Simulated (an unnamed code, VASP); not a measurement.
Hg: VASP beside the unnamed code

```
CELL_PARAMETERS angstrom
2.58060 -1.91978 -0.09514
2.58060 1.91978 -0.09514
-1.96987 0.00000 7.77301
ATOMIC_POSITIONS crystal
Hg 0.66894 0.66894 0.33334
Hg 0.33106 0.33106 0.66666
Hg 0.00000 0.00000 0.00000
```

Alike in both runs: functional PBE; dispersion D3(BJ); k mesh 14 × 14 × 6; occupations gaussian, width 0.1 eV; no spin polarisation.

The unnamed code relaxed the structure, and its values are those at the end. VASP's run is a single point on that final structure, the one shown.

|  | VASP | unnamed code |
| --- | --- | --- |
| version | VASP 6.6.1 | unnamed code |
| potentials or method | VASP PAW PBE potentials, release 64 (Hg) | scalar-relativistic, plane waves, PAW |
| plane-wave cutoff (eV) | 500 | 420 |
| valence electrons in the cell | 36 | 60 |

|  | VASP | unnamed code | unnamed code less VASP |
| --- | --- | --- | --- |
| gap on the k mesh at the Fermi level (eV) | none | none | - |
| pressure (GPa) | 0.2 | 0.0 | -0.22 |

A gap of «none» marks a metal or a gap that the smearing closes. VASP's potentials hold 36 valence electrons a cell and the unnamed code's 60, so a difference there can come from the potentials and not from the codes.

Spin-orbit coupling is off throughout.

Time and hardware:

|  | VASP | unnamed code |
| --- | --- | --- |
| wall time | not given | 54 s |
| run on | 1 core | 2 threads |
| processor | Intel Xeon 8259CL | Intel Xeon 6975P-C (Granite Rapids) |
| launch command | `mpirun -np 1 vasp_std > vasp.out` | `dft run input.yaml --threads 2 --pin off --max-ram 5120MiB --backend cpu --events-out ev --progress --plain --runs-dir out` |

Each run was timed once on a shared host, so it is rough. The unnamed code's time covers its whole relaxation, of 7 steps. The unnamed code was a development build. These times show the scale of the cost.
